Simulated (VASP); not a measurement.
Set up this calculation in VASP 6.6.1, as the native input.

```yaml
Task: relaxation of the atoms
Functional: PBE
Potentials_or_basis: VASP PAW PBE potentials, release 64 (Zn, O)
Cutoff: 520 eV
k_mesh: 6 × 6 × 4
Occupations: gaussian, width 0.01 eV
Spin: no spin polarisation
Dipole_correction: no
Further_INCAR_settings: ALGO = Normal; EDIFF = 1e-06; IBRION = 2; EDIFFG = -0.01; NSW = 80
```

The structure of ZnO (zincite) lies in POSCAR:

```
ZnO
1.0
    3.2493080000      0.0000000000      0.0000000000
   -1.6246540000      2.8139832700      0.0000000000
    0.0000000000      0.0000000000      5.2057090000
Zn O
2 2
Direct
    0.3331058779      0.6854842651      0.5276040886
    0.6268133855      0.3524980765      0.0067292363
    0.6961179588      0.3568411875      0.3906618806
    0.3097514225      0.6632274555      0.8699210300
```

These files were run (other wordings do the same):

INCAR

```
ALGO = Normal ; EDIFF = 1E-6
EDIFFG = -0.01 ; ENCUT = 520
GGA = PE ; IBRION = 2
ISIF = 2 ; ISMEAR = 0
LASPH = True ; LCHARG = False
LREAL = False ; LUSENCCL = False
LWAVE = False ; NELM = 80
NSW = 80 ; PREC = Accurate
SIGMA = 0.01
```

KPOINTS

```
k-points
0
Gamma
  6 6 4
```

Potentials or basis: VASP PAW PBE potentials, release 64 (Zn, O).

Command:

```bash
$ cat potpaw_PBE.64/Zn/POTCAR potpaw_PBE.64/O/POTCAR > POTCAR
$ mpirun -np 1 vasp_std > vasp.out
```

Results of the run:

| Property | Result |
| --- | --- |
| Energy gained by relaxing | 84.9 meV/atom |
| Ionic steps | 18 |
| Pressure after relaxing | 5.9 GPa |
| Largest force after relaxing | 0.009 eV/Å |
| Band gap on the k mesh | 0.79 eV, direct |

Run time: 9.3 min on 1 × NVIDIA H100 80GB with 1 thread of AMD EPYC 7R13 Processor (Zen 3), on a shared host, peak memory 1.3 GiB.
